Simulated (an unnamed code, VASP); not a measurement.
# Two plane-wave programs on Ni

The input POSCAR:

```
Ni
1.0
    3.5251000000      1.7625500000      1.7625500000
    1.7625500000      3.5251000000      1.7625500000
    1.7625500000      1.7625500000      3.5251000000
Ni
2
Direct
    0.0000000000      0.0000000000      0.0000000000
    0.5000000000      0.5000000000      0.5000000000
```

File INCAR.step1:

```
SYSTEM = Ni
  PREC = Accurate
  ENCUT = 520
  ISMEAR = -1
  SIGMA = 0.1
  LREAL = .False.
  LASPH = .True.
  NELM = 150
  ISPIN = 2
  MAGMOM = 2 2
  LMAXMIX = 4
  NBANDS = 21
  GGA = PE
  ALGO = Normal
  EDIFF = 1E-4
  LWAVE = .True.
  LCHARG = .False.
```

The input INCAR.step2:

```
SYSTEM = Ni
  PREC = Accurate
  ENCUT = 520
  EDIFF = 1E-7
  ISMEAR = -1
  SIGMA = 0.1
  LREAL = .False.
  LASPH = .True.
  NELM = 150
  ALGO = Normal
  ISIF = 2
  LWAVE = .False.
  LCHARG = .False.
  ISPIN = 2
  MAGMOM = 2 2
  LORBIT = 11
  LMAXMIX = 4
  METAGGA = R2SCAN
  LMIXTAU = .True.
  NBANDS = 21
  ISTART = 1
```

KPOINTS

```
Automatic mesh
0
Gamma
  11 11 11
  0 0 0
```

Input for the unnamed code:

```yaml
crystal:
  lattice:
    - [3.5251, 1.76255, 1.76255]
    - [1.76255, 3.5251, 1.76255]
    - [1.76255, 1.76255, 3.5251]
  atoms:
    - { symbol: Ni, position: [0.0, 0.0, 0.0], spin: 2.0 }
    - { symbol: Ni, position: [0.5, 0.5, 0.5], spin: 2.0 }
magnetization:
  spin_polarized: true
hamiltonian:
  xc: r2scan
  pseudopotentials: { kind: paw }
basis:
  ecutwfc: 500
kpoints:
  mp_grid: { grid: [11, 11, 11] }
scf:
  occupations: { method: fermi_dirac, width: 0.1 }
output:
  forces: true
  stress: true
```

Alike in both runs: task single point; functional r2SCAN; k mesh 11 × 11 × 11; occupations fermi-dirac, width 0.1 eV; collinear spin.

|  | VASP | unnamed code |
| --- | --- | --- |
| version | VASP 6.6.1 | unnamed code |
| potentials or method | VASP PAW PBE potentials, release 64 (Ni) | PAW, plane waves, scalar-relativistic |
| plane-wave cutoff (eV) | 520 | 500 |
| valence electrons in the cell | 20 | 36 |

|  | VASP | unnamed code | unnamed code less VASP |
| --- | --- | --- | --- |
| pressure (GPa) | -7.5 | -7.7 | -0.23 |
| traceless stress, the component that is largest in VASP (GPa) | -0.05 | -0.12 | -0.070 |
| net moment per atom (μB) | 0.72 | 0.75 | +0.032 |
| size of the moment on the site where the two differ most (μB) | 0.74 | 0.82 | +0.076 |

VASP's potentials were made for PBE, not for r2SCAN. Site moments also hang on the region over which each program counts them. With one functional, cell and mesh, what is left measures potentials, basis and numerics. VASP's potentials hold 20 valence electrons a cell and the unnamed code's 36, so a difference there can come from the potentials and not from the codes. The unnamed code's warnings: stability check not made.
